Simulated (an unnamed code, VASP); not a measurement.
## Sn3Cl: VASP beside the unnamed code

Contents of INCAR:

```
SYSTEM = Sn3Cl
ALGO     = Normal         ! electronic algorithm
EDIFF    = 1E-6           ! SCF threshold, eV
EDIFFG   = -0.01          ! ionic threshold
ENCUT    = 600            ! plane-wave cutoff, eV
GGA      = PE             ! functional
IBRION   = 2              ! ionic algorithm
ISIF     = 3              ! what is computed and relaxed
ISMEAR   = 0              ! smearing method
LASPH    = .True.         ! aspherical terms in the spheres
LCHARG   = .False.        ! write CHGCAR
LREAL    = .False.        ! projectors in reciprocal space
LWAVE    = .False.        ! write WAVECAR
NELM     = 80             ! most SCF steps
NSW      = 100            ! ionic steps
PREC     = Accurate       ! precision mode
SIGMA    = 0.1            ! smearing width, eV
```

KPOINTS

```
k-points
0
Gamma
  10 10 10
  0 0 0
```

POSCAR

```
Sn3Cl
1.0
    4.7844702630      0.0000000000      0.0000000000
    0.0000000000      4.7844702630      0.0000000000
    0.0000000000      0.0000000000      4.7844702630
Sn Cl
3 1
Direct
    0.0000000000      0.5000000000      0.5000000000
    0.5000000000      0.0000000000      0.5000000000
    0.5000000000      0.5000000000      0.0000000000
    0.0000000000      0.0000000000      0.0000000000
```

Input for the unnamed code:

```yaml
crystal:
  lattice:
    - [4.784470263, 0.0, 0.0]
    - [0.0, 4.784470263, 0.0]
    - [0.0, 0.0, 4.784470263]
  atoms:
    - { symbol: Sn, position: [0.0, 0.5, 0.5] }
    - { symbol: Sn, position: [0.5, 0.0, 0.5] }
    - { symbol: Sn, position: [0.5, 0.5, 0.0] }
    - { symbol: Cl, position: [0.0, 0.0, 0.0] }
basis:
  ecutwfc: 420
kpoints:
  mp_grid: { grid: [10, 10, 10] }
hamiltonian:
  xc: pbe
scf:
  occupations: { method: gaussian, width: 0.1 }
output:
  forces: true
  stress: true
  eigenvalues: true
relax:
  adjacent_minimum: "off"
  f_tol: 0.01
  max_steps: 80
  cell: { stress_tol: 0.05 }
```

Alike in both runs: task relaxation of cell and atoms; functional PBE; k mesh 10 × 10 × 10; occupations gaussian, width 0.1 eV; no spin polarisation.

|  | VASP | unnamed code |
| --- | --- | --- |
| version | VASP 6.6.1 | unnamed code |
| potentials or method | VASP PAW PBE potentials, release 64 (Sn_d, Cl) | scalar-relativistic, plane waves, PAW |
| plane-wave cutoff (eV) | 600 | 420 |
| valence electrons in the cell | 49 | 49 |

|  | VASP | unnamed code | unnamed code less VASP |
| --- | --- | --- | --- |
| gap on the k mesh at the Fermi level, each at its own relaxed structure (eV) | none | none | - |
| relaxed volume (Å³/atom) | 27.38 | 27.38 | 0.000 |
| relaxed length of the cell vector where the two differ most in proportion (Å) | 4.784 | 4.784 | 0.0000 |

A gap of «none» marks a metal or a gap that the smearing closes.

Noted on VASP's run: the relaxation stopped at its first step, so nothing moved.

Time and hardware:

|  | VASP | unnamed code |
| --- | --- | --- |
| wall time | not given | 18 s |
| run on | 1 core | 1 thread |
| processor | Intel Xeon Platinum 8259CL (Skylake/Cascade Lake) | Intel Xeon Platinum 8488C (Sapphire Rapids) |
| launch command | `mpirun -np 1 vasp_std > vasp.out` | `dft run input.yaml --threads 1 --pin off --max-ram 2560MiB --backend cpu --events-out ev --progress --plain --runs-dir out` |

Each run was timed once on a shared host, so it is rough. The unnamed code's time covers its whole relaxation, of 2 steps. The unnamed code was a development build.
